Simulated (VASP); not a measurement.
# AlAs (F-43m) in VASP: vibrations by perturbation theory with PBE

Aim: the vibrations by perturbation theory of AlAs with PBE.

Program: VASP 6.6.1. These are calculated values, not measurements. Logs are shortened: lines on timing, memory, paths and dates and some standing lists are left out, and cuts for length are marked.

**1. The cell of the first run**

It takes space group F-43m (No. 216, cubic). Conventional cell: a = 5.728 Å, b = 5.728 Å, c = 5.728 Å, α = 90.00°, β = 90.00°, γ = 90.00°. Within 3.3 Å of Al (site symmetry -43m) lie 4 As at 2.48 Å. As (site symmetry -43m) has 4 Al at 2.48 Å within 3.3 Å.

**2. Vibrations by perturbation theory, PBE**

Input file INCAR:

```
SYSTEM = AlAs
ALGO = Normal
EDIFF = 1E-8
ENCUT = 500
GGA = PE
GGA_COMPAT = .FALSE.
IBRION = 8
ISIF = 2
ISMEAR = 0
LASPH = .TRUE.
LCHARG = .FALSE.
LEPSILON = .TRUE.
LREAL = .FALSE.
LWAVE = .FALSE.
NELM = 120
NSW = 1
PREC = Accurate
SIGMA = 0.01
```

Input file KPOINTS:

```
k-points
0
G
  8 8 8
  0 0 0
```

Input file POSCAR:

```
AlAs
1.0
    0.0000000000      2.8641712020      2.8641712020
    2.8641712020      0.0000000000      2.8641712020
    2.8641712020      2.8641712020      0.0000000000
Al As
1 1
Direct
    0.0000000000      0.0000000000      0.0000000000
    0.2500000000      0.2500000000      0.2500000000
```

Potentials or basis: VASP PAW PBE potentials, release 64 (Al, As).

Launch:

```sh
cat potpaw_PBE.64/Al/POTCAR potpaw_PBE.64/As/POTCAR > POTCAR
mpirun -np 1 vasp_std > vasp.out
```

OUTCAR:

```text
SYSTEM = AlAs
   EDIFF = 1E-8
   ENCUT = 500
   GGA = PE
   IBRION = 8
   ISIF = 2
   ISMEAR = 0
   LASPH = .TRUE.
   LEPSILON = .TRUE.
   LREAL = .FALSE.
   NELM = 120
   NSW = 1
   PREC = Accurate

 ion  position               nearest neighbor table
   1  0.000  0.000  0.000-   2 2.48   2 2.48   2 2.48   2 2.48
   2  0.250  0.250  0.250-   1 2.48   1 2.48   1 2.48   1 2.48

  LATTYP: Found a face centered cubic cell.
 ALAT       =     5.7283424040

  Lattice vectors:

 A1 = (   0.0000000000,   2.8641712020,   2.8641712020)
 A2 = (   2.8641712020,   0.0000000000,   2.8641712020)
 A3 = (   2.8641712020,   2.8641712020,   0.0000000000)

Analysis of symmetry for initial positions (statically):
=====================================================================
 Subroutine PRICEL returns:
 Original cell was already a primitive cell.

 Routine SETGRP: Setting up the symmetry group for a
 face centered cubic supercell.

 Subroutine GETGRP returns: Found 24 space group operations
 (whereof 24 operations were pure point group operations)
 out of a pool of 48 trial point group operations.

The static configuration has the point symmetry T_d .

Analysis of symmetry for dynamics (positions and initial velocities):
=====================================================================
 Subroutine PRICEL returns:
 Original cell was already a primitive cell.

 Routine SETGRP: Setting up the symmetry group for a
 face centered cubic supercell.

 Subroutine GETGRP returns: Found 24 space group operations
 (whereof 24 operations were pure point group operations)
 out of a pool of 48 trial point group operations.

The dynamic configuration has the point symmetry T_d .

 Subroutine INISYM returns: Found 24 space group operations
 (whereof 24 operations are pure point group operations),
 and found     1 'primitive' translations

----------------------------------------------------------------------------------------

                                     Primitive cell

  volume of cell :      46.9923

  direct lattice vectors                    reciprocal lattice vectors
     0.000000000  2.864171202  2.864171202    -0.174570570  0.174570570  0.174570570
     2.864171202  0.000000000  2.864171202     0.174570570 -0.174570570  0.174570570
     2.864171202  2.864171202  0.000000000     0.174570570  0.174570570 -0.174570570

  length of vectors
     4.050549759  4.050549759  4.050549759     0.302365097  0.302365097  0.302365097

  position of ions in fractional coordinates (direct lattice)
     0.000000000  0.000000000  0.000000000
     0.250000000  0.250000000  0.250000000

  ion indices of the primitive-cell ions
   primitive index   ion index
                 1           1
                 2           2

----------------------------------------------------------------------------------------

 KPOINTS: k-points

Automatic generation of k-mesh.
 Grid dimensions read from file:
 generate k-points for:    8    8    8

 Generating k-lattice:

  Cartesian coordinates                     Fractional coordinates (reciprocal lattice)
[... 414 lines left out ...]
  ---------------------------------------------------
  ---------------------------------------------------
  free energy    TOTEN  =        -1.30469082 eV

  energy without entropy =       -1.30469082

------------------------ aborting loop because EDIFF is reached ----------------------------------------

--------------------------------------- Ionic step        2  -------------------------------------------

------------------------ aborting loop because EDIFF is reached ----------------------------------------

--------------------------------------- Ionic step        3  -------------------------------------------

------------------------ aborting loop because EDIFF is reached ----------------------------------------

 PIEZOELECTRIC TENSOR FIELD DIRECTION 3  (e Angst)
 -----------------------------------------------------------------------------
    -0.00061 -1.97986  0.00000           (  0.00000  0.04701  0.00000)
    -1.97986 -0.00061  0.00000           (  0.04701  0.00000  0.00000)
     0.00000  0.00000 -0.00032           (  0.00000  0.00000  0.00000)

 PIEZOELECTRIC TENSOR FIELD DIRECTION 3  (C/m^2)
 -----------------------------------------------------------------------------
    -0.00021 -0.67502  0.00000
    -0.67502 -0.00021  0.00000
     0.00000  0.00000 -0.00011

--------------------------------------- Ionic step        4  -------------------------------------------

------------------------ aborting loop because EDIFF is reached ----------------------------------------

[... ionic steps 5 to 6 ...]

--------------------------------------- Ionic step        7  -------------------------------------------

 Free energy of the ion-electron system (eV)
  ---------------------------------------------------
  ---------------------------------------------------
  free energy    TOTEN  =        -0.04544810 eV

  energy without entropy =       -0.04544810

------------------------ aborting loop because EDIFF is reached ----------------------------------------

 INTERNAL STRAIN TENSOR  FOR ION    2  DIRECTION 1   (eV/Angst):
 -----------------------------------------------------------------------------
     0.00348  0.00000  0.00000
     0.00000  0.00033 -6.98195
     0.00000 -6.98195  0.00033

 MACROSCOPIC STATIC DIELECTRIC TENSOR (including local field effects in DFT)
 ------------------------------------------------------
          10.088058     0.000000     0.000000
           0.000000    10.088058     0.000000
           0.000000     0.000000    10.088058
 ------------------------------------------------------

 PIEZOELECTRIC TENSOR (including local field effects)  for field in x, y, z        (e  Angst)
          XX          YY          ZZ          XY          YZ          ZX
  --------------------------------------------------------------------------------
  x    -0.00000    -0.00000    -0.00000     0.00000    -1.98495     0.00000
  y     0.00000     0.00000     0.00000    -0.00000     0.00000    -1.98495
  z     0.00000     0.00000     0.00000    -1.98495     0.00000    -0.00000

 PIEZOELECTRIC TENSOR (including local field effects)  for field in x, y, z        (C/m^2)
          XX          YY          ZZ          XY          YZ          ZX
  --------------------------------------------------------------------------------
  x    -0.00000    -0.00000    -0.00000     0.00000    -0.67676     0.00000
  y     0.00000     0.00000     0.00000    -0.00000     0.00000    -0.67676
  z     0.00000     0.00000     0.00000    -0.67676     0.00000    -0.00000

 BORN EFFECTIVE CHARGES (including local field effects) (in |e|, cummulative output)
 ---------------------------------------------------------------------------------
 ion    1
    1     2.17171    -0.00000     0.00000
    2     0.00000     2.17171     0.00000
    3     0.00000     0.00000     2.17171
 ion    2
    1    -2.17171     0.00000    -0.00000
    2     0.00000    -2.17171     0.00000
    3    -0.00000    -0.00000    -2.17171

 INTERNAL STRAIN TENSOR FOR ION    2 for displacements in x,y,z  (eV/Angst):
          X           Y           Z          XY          YZ          ZX
  --------------------------------------------------------------------------------
  x    -0.00000     0.00000     0.00000     0.00000    -6.98195     0.00000
  y    -0.00000    -0.00000    -0.00000     0.00000     0.00000    -6.98195
  z     0.00000     0.00000    -0.00000    -6.98195     0.00000     0.00000

 SECOND DERIVATIVES (NOT SYMMETRIZED)
 ------------------------------------
               1X          1Y          1Z          2X          2Y          2Z
  1X    -8.773996    0.000000    0.000000    8.773996    0.000000    0.000000
  1Y     0.000000   -8.773996    0.000000    0.000000    8.773996    0.000000
  1Z     0.000000    0.000000   -8.773996    0.000000    0.000000    8.773996
  2X     8.774279    0.000000    0.000000   -8.774279    0.000000    0.000000
  2Y     0.000000    8.774279    0.000000    0.000000   -8.774279    0.000000
  2Z     0.000000    0.000000    8.774279    0.000000    0.000000   -8.774279

 Eigenvectors and eigenvalues of the dynamical matrix
 ----------------------------------------------------

   1 f  =   10.397073 THz    65.326735 2PiTHz  346.809020 cm-1    42.998819 meV
             X         Y         Z           dx          dy          dz
      0.000000  0.000000  0.000000     0.857451   -0.000000    0.000000
      1.432086  1.432086  1.432086    -0.514566    0.000000    0.000000
[... 21 lines left out ...]
   6 f/i=    0.000074 THz     0.000465 2PiTHz    0.002469 cm-1     0.000306 meV
             X         Y         Z           dx          dy          dz
      0.000000  0.000000  0.000000     0.514565   -0.000624    0.000309
      1.432086  1.432086  1.432086     0.857450   -0.001039    0.000515

--------------------------------------------------------------------------------------------------------

 MACROSCOPIC STATIC DIELECTRIC TENSOR IONIC CONTRIBUTION
 ------------------------------------------------------
           2.069854    -0.000000     0.000000
          -0.000000     2.069854     0.000000
           0.000000     0.000000     2.069854
 ------------------------------------------------------

 ELASTIC MODULI CONTR FROM IONIC RELAXATION (kBar)
 Direction    XX          YY          ZZ          XY          YZ          ZX
 --------------------------------------------------------------------------------
 XX          -0.0000     -0.0000     -0.0000      0.0000      0.0000      0.0000
 YY          -0.0000     -0.0000     -0.0000      0.0000      0.0000     -0.0000
 ZZ          -0.0000     -0.0000     -0.0000     -0.0000      0.0000      0.0000
 XY           0.0000      0.0000     -0.0000   -186.9938      0.0000      0.0000
 YZ           0.0000      0.0000      0.0000      0.0000   -186.9938      0.0000
 ZX           0.0000     -0.0000      0.0000      0.0000      0.0000   -186.9938
 --------------------------------------------------------------------------------

 PIEZOELECTRIC TENSOR IONIC CONTR  for field in x, y, z        (C/m^2)
          XX          YY          ZZ          XY          YZ          ZX
  --------------------------------------------------------------------------------
  x    -0.00000    -0.00000    -0.00000     0.00000     0.58540    -0.00000
  y    -0.00000     0.00000    -0.00000     0.00000     0.00000     0.58540
  z    -0.00000    -0.00000     0.00000     0.58540     0.00000     0.00000
```

Run time: 4.2 min. Hardware: 1 thread of Intel Xeon 8259CL, shared host; peak memory 0.26 GiB.

What came out:

| Item | Value |
| --- | --- |
| Electronic dielectric tensor (diagonal) | 10.09 |
| Born charges (mean of the diagonal) | Al +2.17; As -2.17 e |
| Highest phonon frequency at Γ, LO-TO splitting left out | 347 cm⁻¹ |

Phonon frequencies in cm⁻¹ (negative: imaginary):
```
              q point        frequencies
(0.000, 0.000, 0.000)  0 0 0 347 347 347
```

Electronic dielectric tensor:
```
10.09  0.00  0.00
 0.00 10.09  0.00
 0.00  0.00 10.09
```

Born effective charge tensors (e):
atom 1, Al
```
2.17 0.00 0.00
0.00 2.17 0.00
0.00 0.00 2.17
```
atom 2, As
```
-2.17  0.00  0.00
 0.00 -2.17  0.00
 0.00  0.00 -2.17
```
